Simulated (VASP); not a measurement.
A run of VASP 6.6.1 is set up as follows.

File INCAR:

```
SYSTEM = Cu12S
PREC = Accurate ; ENCUT = 520
EDIFF = 1E-6 ; ISMEAR = 0
SIGMA = 0.1 ; LREAL = .FALSE.
LASPH = .TRUE. ; NELM = 100
ALGO = Normal ; ISIF = 2
LWAVE = .FALSE. ; LCHARG = .FALSE.
LDIPOL = .TRUE. ; IDIPOL = 3
DIPOL = 0.5 0.5 0.317 ; GGA = PE
NBANDS = 81
```

The input KPOINTS:

```
regular mesh
0
G
  5 5 1
  0 0 0
```

The input POSCAR:

```
Cu12S
1.0
    5.1319544654      0.0000000000      0.0000000000
    0.0000000000      5.1319544654      0.0000000000
    0.0000000000      0.0000000000     19.0279314150
Cu S
12 1
Direct
    0.2500000000      0.2500000000      0.2102172807
    0.2500000000      0.7500000000      0.2102172807
    0.7500000000      0.2500000000      0.2102172807
    0.7500000000      0.7500000000      0.2102172807
    0.0000000000      0.0000000000      0.3029241254
    0.0000000000      0.5000000000      0.3029241254
    0.5000000000      0.0000000000      0.3029241254
    0.5000000000      0.5000000000      0.3029241254
    0.2500000000      0.2500000000      0.3956253179
    0.2500000000      0.7500000000      0.3956253179
    0.7500000000      0.2500000000      0.3956253179
    0.7500000000      0.7500000000      0.3956253179
    0.3333333333      0.5000000000      0.4835070027
```

Potentials or basis: VASP PAW PBE potentials, release 64 (Cu, S).

Command:

```bash
$ cat potpaw_PBE.64/Cu/POTCAR potpaw_PBE.64/S/POTCAR > POTCAR
$ mpirun -np 1 vasp_std > vasp.out
```

Task: Estimate the band gap on the k mesh.

Result: Zero (bands 69 and 70 overlap by 0.59 eV).

Task: Predict the largest force.

Result: 0.644 eV/Å.

Forces on the atoms (eV/Å):
```
Cu   0.012  0.028 -0.015
Cu   0.012 -0.028 -0.015
Cu  -0.015 -0.015 -0.033
Cu  -0.015  0.015 -0.033
Cu   0.023  0.000  0.049
Cu  -0.082  0.000 -0.234
Cu  -0.011  0.000 -0.125
Cu   0.108  0.000 -0.392
Cu  -0.196 -0.571  0.140
Cu  -0.196  0.571  0.140
Cu  -0.141  0.018  0.254
Cu  -0.141 -0.018  0.254
S    0.644  0.000  0.012
```

With open d or f shells a metallic result of PBE can be an artefact of self-interaction; +U or a hybrid may open a gap.

Run time: the PBE single point behind this (13 atoms in its input) took 22 min on one MPI rank of Intel Xeon Platinum 8275CL (Skylake/Cascade Lake). The host was shared with other jobs, which can slow a run.
